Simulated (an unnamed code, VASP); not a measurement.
One calculation of HfB2, two programs

```
Hf B
1.0
     2.76723    0.00000    0.00000
     0.00000    5.38580    0.00000
     0.00000    0.00000    4.06033
Hf B
2 4
Direct
  0.00000 0.00000 0.16667
  0.50000 0.50000 0.66667
  0.25000 0.33333 0.25000
  0.75000 0.66667 0.25000
  0.75000 0.16667 0.75000
  0.25000 0.83333 0.75000
```

Alike in both runs: task relaxation of cell and atoms; functional PBE; k mesh 6 × 4 × 4; occupations gaussian, width 0.1 eV; no spin polarisation.

```csv
,VASP,unnamed code
version,VASP 6.6.1,unnamed code
potentials or method,"VASP PAW PBE potentials, release 64 (Hf_pv, B), cutoff 500 eV","scalar-relativistic, plane waves, PAW"
valence electrons in the cell,32,64
```

```tsv
	VASP	unnamed code	unnamed code less VASP
gap on the k mesh at the Fermi level, each at its own relaxed structure (eV)	none	none	-
relaxed volume (Å³/atom)	12.22	12.25	+0.035
relaxed cell length with the largest relative difference (Å)	4.853	4.859	+0.0066
```

A gap of «none» marks a metal or a gap that the smearing closes. VASP's potentials hold 32 valence electrons a cell and the unnamed code's 64, so a difference there can come from the potentials and not from the codes.

The k mesh is coarse, so the values compare programs but aren't converged. Spin-orbit coupling is off throughout. Noted on VASP's run: the volume moved by over 15 %.

How long it took:

- unnamed code: 214 s of wall time on 1 thread (processor not recorded), started by `dft run input.yaml --threads 1 --pin off --max-ram 2560MiB --backend cpu --events-out ev --progress --plain --runs-dir out`.

Each run was timed once on a host shared with other jobs, which can slow it. The unnamed code's time covers its whole relaxation, of 11 steps. The unnamed code was a development build.
